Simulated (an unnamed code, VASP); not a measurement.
## SnSe2 in VASP and in the unnamed code

```xyz
3
Lattice="3.7201 0.0000 0.0000 -1.8601 3.2217 0.0000 0.0000 0.0000 30.0650" Properties=species:S:1:pos:R:3 pbc="T T T"
Sn    0.0000    0.0000    9.0000
Se    0.0000    2.1478   10.6095
Se    1.8601    1.0739    7.3905
```

Change from the starting cell: hydrostatic strain -3.0%.

Alike in both runs: task single point; functional HSE06; k mesh 6 × 6 × 1; no spin polarisation.

|  | VASP | unnamed code |
| --- | --- | --- |
| version | VASP 6.6.1 | unnamed code |
| potentials or method | VASP PAW PBE potentials, release 64 (Sn_d, Se) | plane waves, PAW |
| plane-wave cutoff (eV) | 400 | 420 |
| occupations | gaussian, width 0.01 eV | fixed |
| valence electrons in the cell | 26 | 46 |

```tsv
	VASP	unnamed code	unnamed code less VASP
gap on the k mesh at the Fermi level (eV)	1.40	1.39	-0.009
rms of the force components (eV/Å)	0.076	0.069	-0.0073
```

Atom by atom the forces differ by 0.007 eV/Å (rms over components). VASP's potentials hold 26 valence electrons a cell and the unnamed code's 46, so a difference there can come from the potentials and not from the codes. The unnamed code's warnings: stress exchange threshold loose, stress scf threshold loose.

Run times:

- unnamed code: 31 s of wall time on 1 NVIDIA H100 GPU, with 2 threads of an AMD EPYC 7R13 (Zen 3).

Each time is that of a single run on a host shared with other jobs, which can slow it. A run may also have computed things that aren't shown. The unnamed code was a development build.
